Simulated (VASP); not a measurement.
ScWSe2O2: single point with PBE

The system is ScWSe2O2.

```
Sc W Se O
1.0
     3.88316    0.00000    0.00000
     0.00000    3.88316    0.00000
     0.00000    0.00000    8.26867
Sc W Se O
1 1 2 2
Direct
  0.00000 0.00000 0.76881
  0.00000 0.00000 0.10587
  0.50000 0.50000 0.10882
  0.50000 0.50000 0.59924
  0.50000 0.00000 0.66378
  0.00000 0.50000 0.66378
```

The cell was generated, and may not be a known phase.

| Item | Value |
| --- | --- |
| Program | VASP 6.6.1 |
| Task | single point |
| Functional | PBE |
| Potentials or basis | VASP PAW PBE potentials, release 64 (Sc_sv, W_sv, Se, O) |
| Cutoff | 600 eV |
| k mesh | 3 × 3 × 2 |
| Occupations | gaussian, width 0.15 eV |
| Spin | no spin polarisation |

```json
{
  "Pressure": "0.3 GPa",
  "Largest force": "0.131 eV/Å",
  "Band gap on the k mesh": "zero (an odd number of electrons rules out a gap without spin polarisation)"
}
```

Forces in eV/Å, atoms in the order of the input:
```
Sc   0.000  0.000  0.131
W    0.000  0.000 -0.019
Se   0.000  0.000 -0.001
Se   0.000  0.000 -0.013
O    0.000  0.000 -0.049
O    0.000  0.000 -0.049
```

Stress tensor (GPa, compression positive):
```
0.30 0.00 0.00
0.00 0.30 0.00
0.00 0.00 0.43
```

Levels at points of the mesh, in eV from the Fermi level:
```csv
k point,band 20,band 21,band 22,band 23,band 24,band 25,band 26,band 27,band 28,band 29
"(0.00, 0.00, 0.00)",-2.66,-2.66,-2.10,-1.70,-0.72,-0.64,-0.11,-0.11,0.68,1.67
"(0.00, 0.00, 0.50)",-2.66,-2.66,-2.10,-1.59,-0.68,-0.64,-0.11,-0.11,0.68,1.67
```

Run time: 45 s on 1 thread of Intel(R) Xeon(R) Processor (Emerald Rapids), on a shared host, peak memory 0.27 GiB.

Caveat: the k points lie up to 0.54 Å⁻¹ apart, too coarse for converged energies and pressures of a metal; spin-orbit coupling is left out, which moves the levels of the heavy elements; this functional lacks dispersion, which binds layers or chains, so the pressure and a relaxed spacing across them are unreliable; an odd number of electrons without spin polarisation forces a metal; a magnetic or distorted state may lie lower.
